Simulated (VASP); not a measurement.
## CdS: dielectric tensor with LDA

CdS:

```
Cd S
1.0
     0.00000    2.75324    2.75324
     2.75324    0.00000    2.75324
     2.75324    2.75324    0.00000
Cd S
1 1
Cartesian
  0.0000 0.0000 0.0000
  2.7532 2.7532 2.7532
```

```
Program                : VASP 6.6.1
Task                   : dielectric tensor
Functional             : LDA
Potentials or basis    : VASP PAW LDA potentials, release 64 (Cd, S)
Cutoff                 : 400 eV
k mesh                 : 5 × 5 × 5
Occupations            : gaussian, width 0.01 eV
Spin                   : no spin polarisation
Dipole correction      : no
Further INCAR settings : ALGO = Normal; EDIFF = 1e-08
```

* Band gap on the k mesh: 0.49 eV (least direct gap 1.30 eV)
* Electronic dielectric tensor (diagonal): 14.24
* Born charges (mean of the diagonal): Cd +3.43; S -3.43 e

Levels at points of the mesh, in eV from the valence-band top:
```
           k point  band 6  band 7  band 8  band 9  band 10  band 11  band 12  band 13
(0.00, 0.00, 0.00)   -7.65   -0.72   -0.72   -0.72     0.58     9.13     9.13     9.13
```

Electronic dielectric tensor:
```
14.24  0.00  0.00
 0.00 14.24  0.00
 0.00  0.00 14.24
```

Born effective charge tensors (e):
atom 1, Cd
```
3.43 0.00 0.00
0.00 3.43 0.00
0.00 0.00 3.43
```
atom 2, S
```
-3.43  0.00  0.00
 0.00 -3.43  0.00
 0.00  0.00 -3.43
```

Run time: 44 s on 1 thread of Intel(R) Xeon(R) Platinum 8259CL CPU @ 2.50GHz (Skylake/Cascade Lake) (shared host), peak memory 0.15 GiB.

Caveat: the gap is small at this level, which inflates the dielectric constant; semilocal functionals underestimate gaps, and a narrow one can read as zero; an odd mesh through Γ misses points on the zone boundary, where band edges can lie.
